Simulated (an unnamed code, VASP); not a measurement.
**MgO in VASP and in the unnamed code**

```
CELL_PARAMETERS angstrom
0.00000 2.13750 2.13750
2.13750 0.00000 2.13750
2.13750 2.13750 0.00000
ATOMIC_POSITIONS crystal
Mg 0.00000 0.00000 0.00000
O 0.50000 0.50000 0.50000
```

Alike in both runs: task single point; functional r2SCAN; k mesh 9 × 9 × 9; no spin polarisation.

|  | VASP | unnamed code |
| --- | --- | --- |
| version | VASP 6.6.1 | unnamed code |
| potentials or method | VASP PAW PBE potentials, release 64 (Mg_sv, O) | PAW, plane waves, scalar-relativistic |
| plane-wave cutoff (eV) | 920 | 500 |
| occupations | gaussian, width 0.01 eV | fixed |
| valence electrons in the cell | 16 | 16 |

The unnamed code gave:

* pressure (GPa): -7.5

Question: Estimate VASP's values.

Answer: Pressure (GPa): -6.9.

VASP's potentials were made for PBE, not for r2SCAN.

How long it took:

- unnamed code: 0.88 s of wall time on 2 threads of an Arm Neoverse V2, started by `dft run input.yaml --threads 2 --pin off --max-ram 5120MiB --backend cpu --events-out ev --progress --plain --runs-dir out`.

Each time is that of a single run on a host shared with other jobs, which can slow it. A run may also have computed things that aren't shown. The unnamed code was a development build.
